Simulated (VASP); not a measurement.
# HfS2 in VASP: single point with HSE06

Aim: the single point of HfS2 with HSE06.

Everything below comes from runs of VASP 6.6.1. Logs are shortened: lines on timing, memory, paths and dates and some standing lists are left out, and cuts for length are marked.

### Step 1. The cell of the first run

The cell holds a slab with vacuum, 3 atoms: a = 3.669 Å, b = 3.669 Å, c = 18.000 Å, α = 90.00°, β = 90.00°, γ = 120.00°.

### Step 2. Single point, HSE06

The input, POSCAR:

```
HfS2
1.0
    3.6690950000      0.0000000000      0.0000000000
   -1.8345480000      3.1775300000      0.0000000000
    0.0000000000      0.0000000000     18.0000000000
Hf S
1 2
Direct
    0.0000000000      0.0000000000      0.5000000000
    0.3333330000      0.6666670000      0.5783520000
    0.6666670000      0.3333330000      0.4216480000
```

The input, INCAR.step1:

```
SYSTEM = HfS2
PREC = Accurate ; ENCUT = 400
EDIFF = 1E-5 ; ISMEAR = -1
SIGMA = 0.05 ; LREAL = .False.
LASPH = .True. ; NELM = 120
ALGO = Normal ; ISIF = 2
LWAVE = .True. ; NBANDS = 18
GGA = PE ; GGA_COMPAT = .False.
NELMDL = -8
```

The input, INCAR.step2:

```
SYSTEM = HfS2
PREC = Accurate ; ENCUT = 400
EDIFF = 1E-6 ; ISMEAR = -1
SIGMA = 0.05 ; LREAL = .False.
LASPH = .True. ; NELM = 120
ALGO = Normal ; ISIF = 2
LWAVE = .False. ; LCHARG = .True.
GGA = PE ; LHFCALC = .True.
HFSCREEN = 0.2079 ; PRECFOCK = Normal
LELF = .True. ; LVHAR = .True.
NBANDS = 18 ; ISTART = 1
GGA_COMPAT = .False.
```

The input, KPOINTS:

```
Automatic mesh
0
Gamma
  6 6 1
  0 0 0
```

Potentials or basis: VASP PAW PBE potentials, release 64 (Hf_pv, S).

Launch:

```console
$ cat potpaw_PBE.64/Hf_pv/POTCAR potpaw_PBE.64/S/POTCAR > POTCAR
$ cp INCAR.step1 INCAR
$ mpirun -np 1 vasp_std > vasp.out
$ cp INCAR.step2 INCAR
$ mpirun -np 1 vasp_std > vasp.out
```

OUTCAR:

```text
SYSTEM = HfS2
   PREC = Accurate
   ENCUT = 400
   EDIFF = 1E-6
   ISMEAR = -1
   LREAL = .False.
   LASPH = .True.
   NELM = 120
   ISIF = 2
   GGA = PE
   LHFCALC = .True.
   HFSCREEN = 0.2079
   PRECFOCK = Normal
   ISTART = 1

 ion  position               nearest neighbor table
   1  0.000  0.000  0.500-   2 2.54   3 2.54   3 2.54   2 2.54   3 2.54   2 2.54
   2  0.333  0.667  0.578-   1 2.54   1 2.54   1 2.54
   3  0.667  0.333  0.422-   1 2.54   1 2.54   1 2.54

  LATTYP: Found a hexagonal cell.
 ALAT       =     3.6690950000
 C/A-ratio  =     4.9058419038

  Lattice vectors:

 A1 = (   3.6690950000,   0.0000000000,   0.0000000000)
 A2 = (  -1.8345480000,   3.1775300000,   0.0000000000)
 A3 = (   0.0000000000,   0.0000000000,  18.0000000000)

Analysis of symmetry for initial positions (statically):
=====================================================================
 Subroutine PRICEL returns:
 Original cell was already a primitive cell.

 Routine SETGRP: Setting up the symmetry group for a
 hexagonal supercell.

 Subroutine GETGRP returns: Found 12 space group operations
 (whereof 12 operations were pure point group operations)
 out of a pool of 24 trial point group operations.

The static configuration has the point symmetry D_3d.

Analysis of symmetry for dynamics (positions and initial velocities):
=====================================================================
 Subroutine PRICEL returns:
 Original cell was already a primitive cell.

 Routine SETGRP: Setting up the symmetry group for a
 hexagonal supercell.

 Subroutine GETGRP returns: Found 12 space group operations
 (whereof 12 operations were pure point group operations)
 out of a pool of 24 trial point group operations.

The dynamic configuration has the point symmetry D_3d.

 Subroutine INISYM returns: Found 12 space group operations
 (whereof 12 operations are pure point group operations),
 and found     1 'primitive' translations

----------------------------------------------------------------------------------------

                                     Primitive cell

[... 75 lines left out ...]
   LREAL  =      F    real-space projection
   EDIFFG = 0.1E-04   stopping-criterion for IOM
   NSW    =      0    number of steps for IOM
   IBRION =     -1    ionic relax: 0-MD 1-quasi-New 2-CG
   NFREE  =      0    steps in history (QN), initial steepest desc. (CG)
   ISIF   =      2    stress and relaxation
   ISYM   =      3    0-nonsym 1-usesym 2-fastsym
   POTIM  = 0.5000    time-step for ionic-motion
   TEBEG  =    0.0;   TEEND  =   0.0 temperature during run
   PSTRESS=    0.0 pullay stress
   NELECT =      22.0000    total number of electrons
   NUPDOWN=      -1.0000    fix difference up-down
   EMIN   =  10.00;   EMAX   =-10.00  energy-range for DOS
   EFERMI =   0.00;   METHOD = LEGACY
   ISMEAR =    -1;   SIGMA  =   0.05  broadening in eV -4-tet -1-fermi 0-gaus
   EFERMI_NEDOS =   21; number of points for ismear=-14 and -15
   IALGO  =     38    algorithm
   IMIX   =      1    mixing-type and parameters
     AMIX     =   0.40;   BMIX     =  1.00
     AMIX_MAG =   1.60;   BMIX_MAG =  1.00
  volume/ion in A,a.u.               =      69.95       472.06
  Fermi-wavevector in a.u.,A,eV,Ry     =   0.771925  1.458728  8.107288  0.595869
  Thomas-Fermi vector in A             =   1.873448
   LORBIT       =      0    0 simple, 1 ext, 2 COOP (PROOUT), +10 PAW based schemes
   GGA     = PE    functional components
   LHFCALC =     T    Hartree Fock is set to
   PRECFOCK=normal    Normal, Fast or Accurate (Low or Medium for compatibility)
   ENCUT4O =  -1.0   cutoff for four orbital integrals eV
   NKREDX  =     1    reduce k-point grid by
   NKREDY  =     1    reduce k-point grid by
   NKREDZ  =     1    reduce k-point grid by
   AEXX    =    0.2500 exact exchange contribution
   HFSCREEN=    0.2079 screening length (either q_TF or 0.3 A-1)
   HFSCREENC=   0.2079 screening length for correlation (either q_TF or 0.3 A-1)
   ENCUTFOCK=  -1.0 apply spherical cutoff to Coloumb kernel
   IVDW    =     0    specifies the selected vdW correction
   LEPSILON=     F    determine dielectric tensor
   LRPA    =     F    only Hartree local field effects (RPA)
 non-spin polarized calculation
  energy-cutoff  :      400.00
  volume of cell :      209.86
 maximum number of plane-waves:      3870
 NGX is ok and might be reduce to    24
  NGX = 18; NGY = 18; NGZ = 90

 number of electron      21.9999999 magnetization

 Free energy of the ion-electron system (eV)
  ---------------------------------------------------
  ext. energy  EPLUGINS =         0.00000000
  ---------------------------------------------------
  free energy    TOTEN  =       -26.95202185 eV

  energy without entropy =      -26.95202185  energy(sigma->0) =      -26.95202185

 E-fermi :  -2.8867     XC(G=0):  -2.9842

 val. band max:       -4.0112712406   @ k =   0.0000   0.0000   0.0000
 cond. band min:      -1.7393165367   @ k =   0.5000   0.0000   0.0000
 fundamental gap:      2.2719547039
 Fermi energy:        -2.8866500074

 k-point     1 :       0.0000    0.0000    0.0000
  band No.  band energies     occupation
      1     -36.6925      2.00000
      2     -36.5579      2.00000
      3     -36.5579      2.00000
      4     -18.1090      2.00000
      5     -16.5032      2.00000
      6      -8.3080      2.00000
[... 124 lines left out ...]
      5     -16.5227      2.00000
      6      -8.0611      2.00000
[... 10 lines left out ...]
     17       5.3320      0.00000
     18       6.1378      0.00000

------------------------ aborting loop because EDIFF is reached ----------------------------------------

  FORCE on cell =-STRESS in cart. coord.  units (eV):
  Direction    XX          YY          ZZ          XY          YZ          ZX
  --------------------------------------------------------------------------------------
  -------------------------------------------------------------------------------------
  Total       -0.6877169     -0.6877171      0.0232769      0.0000001      0.0000000     -0.0000000
  in kB       -5.2504817     -5.2504834      0.1777111      0.0000008      0.0000000     -0.0000000
  external PRESSURE =      -3.4410846 kB  Pullay stress =       0.0000000 kB

 VOLUME and BASIS-vectors are now :
 -----------------------------------------------------------------------------
  energy-cutoff  :      400.00
  volume of cell :      209.86
      direct lattice vectors                 reciprocal lattice vectors
     3.669095000  0.000000000  0.000000000     0.272546772  0.157354970  0.000000000
    -1.834548000  3.177530000  0.000000000     0.000000000  0.314709853  0.000000000
     0.000000000  0.000000000 18.000000000     0.000000000  0.000000000  0.055555556

 POSITION                                       TOTAL-FORCE (eV/Angst)
 -----------------------------------------------------------------------------------
      0.00000      0.00000      9.00000        -0.000000      0.000000      0.000000
     -0.00000      2.11835     10.41034        -0.000000     -0.000000      0.025018
      1.83455      1.05918      7.58966         0.000000      0.000000     -0.025018
 -----------------------------------------------------------------------------------
    total drift:                               -0.000000      0.000000      0.000000

  FREE ENERGIE OF THE ION-ELECTRON SYSTEM (eV)
  ---------------------------------------------------
  free  energy   TOTEN  =       -26.9520218542 eV

  energy  without entropy=      -26.9520218542  energy(sigma->0) =      -26.95202185
```

OUTCAR.step1:

```text
SYSTEM = HfS2
   PREC = Accurate
   ENCUT = 400
   EDIFF = 1E-5
   ISMEAR = -1
   LREAL = .False.
   LASPH = .True.
[... 353 lines left out ...]
      0.00000      0.00000      9.00000        -0.000000      0.000000      0.000000
     -0.00000      2.11835     10.41034         0.000000     -0.000000      0.255199
      1.83455      1.05918      7.58966        -0.000000      0.000000     -0.255199
 -----------------------------------------------------------------------------------
    total drift:                                0.000000      0.000000      0.000000

  FREE ENERGIE OF THE ION-ELECTRON SYSTEM (eV)
  ---------------------------------------------------
  free  energy   TOTEN  =       -22.9048925647 eV

  energy  without entropy=      -22.9048924530  energy(sigma->0) =      -22.90489251
```

OSZICAR.step1:

```text
N       E                     dE             d eps       ncg     rms          rms(c)
DAV:   1     0.875701174682E+02    0.87570E+02   -0.90471E+03   308   0.770E+02
DAV:   2    -0.155814985025E+02   -0.10315E+03   -0.10026E+03   330   0.165E+02
DAV:   3    -0.246591661229E+02   -0.90777E+01   -0.90414E+01   316   0.477E+01
[... 15 lines left out ...]
DAV:  19    -0.229047983577E+02   -0.32494E-04   -0.83278E-06   288   0.921E-03    0.211E-02
DAV:  20    -0.229048310343E+02   -0.32677E-04   -0.11720E-06   276   0.359E-03    0.194E-03
DAV:  21    -0.229048716300E+02   -0.40596E-04   -0.19880E-06   248   0.510E-03    0.128E-02
DAV:  22    -0.229048873988E+02   -0.15769E-04   -0.67657E-07   266   0.311E-03    0.207E-03
DAV:  23    -0.229048925647E+02   -0.51658E-05   -0.15454E-07   264   0.144E-03
   1 F= -.22904893E+02 E0= -.22904893E+02  d E =-.111632E-06
```

Run time: 30 min. Hardware: 1 thread of Oxide Virtual Turin-like, shared host; peak memory 0.33 GiB.

Results:

| Item | Value |
| --- | --- |
| Free energy | -26.9520 eV |
| Largest force | 0.025 eV/Å |
| Band gap on the k mesh | 2.27 eV (least direct gap 3.01 eV) |

Forces on the atoms (eV/Å):
```
Hf   0.000  0.000  0.000
S    0.000  0.000  0.025
S    0.000  0.000 -0.025
```

Levels at points of the mesh, in eV from the valence-band top:
```csv
k point,band 7,band 8,band 9,band 10,band 11,band 12,band 13,band 14,band 15,band 16
"(0.00, 0.00, 0.00)",-2.97,-2.97,-0.78,0.00,0.00,3.01,3.01,3.97,6.32,6.92
"(0.50, 0.00, 0.00)",-3.27,-2.65,-2.33,-1.31,-1.23,2.27,5.15,5.18,7.40,7.51
```

Caveat: there is no dipole correction, which matters where the two faces differ; the PAW data sets were made with another functional, which shifts forces and pressure a little; spin-orbit coupling is left out, which moves the levels of the heavy elements.
